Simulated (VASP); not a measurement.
NdHf3, 8 atoms in the cell. The structure is cubic, space group Pm-3n (No. 223). Conventional cell: a = 5.791 Å, b = 5.791 Å, c = 5.791 Å, α = 90.00°, β = 90.00°, γ = 90.00°. Within 4.3 Å of Nd (site symmetry m-3) lie 12 Hf at 3.24 Å. Within 3.8 Å of Hf (site symmetry -4m2) lie 10 Hf at 2.90 to 3.55 Å and 4 Nd at 3.24 Å. The cell was generated, and may not be a known phase.

* Program: VASP 6.6.1
* Task: single point
* Functional: PBE
* Potentials or basis: VASP PAW PBE potentials, release 64 (Nd, Hf_pv)
* Cutoff: 600 eV
* k mesh: 3 × 3 × 3
* Occupations: gaussian, width 0.2 eV
* Spin: no spin polarisation
* Dipole correction: no
* Further INCAR settings: ALGO = Normal; EDIFF = 1e-06; NBANDS = 54

Potentials or basis: VASP PAW PBE potentials, release 64 (Nd, Hf_pv).

Command:

```console
$ cat potpaw_PBE.64/Nd/POTCAR potpaw_PBE.64/Hf_pv/POTCAR > POTCAR
$ mpirun -np 1 vasp_std > vasp.out
```

Hardware: 1 thread of Intel(R) Xeon(R) Processor (Emerald Rapids) (shared host).

How long does it take, and how much memory?

It took 3.5 min on 1 thread of Intel(R) Xeon(R) Processor (Emerald Rapids), with other jobs on the host, peak memory 0.34 GiB. Counts: scf iterations 40, k points 4.
